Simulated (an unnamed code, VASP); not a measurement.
**Two plane-wave programs on BN**

```xyz
12
Lattice="1.8048 -1.8048 0.0000 1.8048 0.0000 -1.8048 9.6258 6.0160 6.0160" Properties=species:S:1:pos:R:3 pbc="T T T"
B     4.6622    1.0526    2.8574
B     2.8574    1.0526    1.0526
B     6.4670    2.8574    2.8574
B    10.0766    4.6622    4.6622
B     6.4670    4.6622    4.6622
B     2.8574   -0.7522   -0.7522
N     5.5646    1.9550    1.9550
N     1.9550    1.9550    1.9550
N     5.5646    3.7598    3.7598
N     9.1742    5.5646    5.5646
N     5.5646    5.5646    5.5646
N     1.9550    0.1502    0.1502
```

Alike in both runs: task single point; functional r2SCAN; k mesh 10 × 10 × 2; occupations gaussian, width 0.05 eV; no spin polarisation.

```csv
,VASP,unnamed code
version,VASP 6.6.1,unnamed code
potentials or method,"VASP PAW PBE potentials, release 64 (B, N)","scalar-relativistic, plane waves, PAW"
plane-wave cutoff (eV),520,500
valence electrons in the cell,48,48
```

|  | VASP | unnamed code | unnamed code less VASP |
| --- | --- | --- | --- |
| gap on the k mesh at the Fermi level (eV) | 3.03 | 3.04 | +0.010 |
| least direct gap on the mesh (eV) | 4.67 | 4.68 | +0.006 |
| pressure (GPa) | 0.7 | -0.4 | -1.05 |
| traceless stress, the component that is largest in VASP (GPa) | 6.09 | 6.13 | +0.037 |
| rms of the force components (eV/Å) | 0.416 | 0.422 | +0.0056 |

VASP's potentials were made for PBE, not for r2SCAN. Atom by atom the forces differ by 0.006 eV/Å (rms over components).

How long it took:

|  | VASP | unnamed code |
| --- | --- | --- |
| wall time | not given | 18 s |
| run on | 1 core | 2 threads |
| processor | AMD EPYC 7571 | Arm Neoverse V2 |
| launch command | `mpirun -np 1 vasp_std > vasp.out` | `dft run input.yaml --threads 2 --pin off --max-ram 5120MiB --backend cpu --events-out ev --progress --plain --runs-dir out` |

Each time is that of a single run on a host shared with other jobs, which can slow it. A run may also have computed things that aren't shown. The unnamed code was a development build. These times show the scale of the cost.
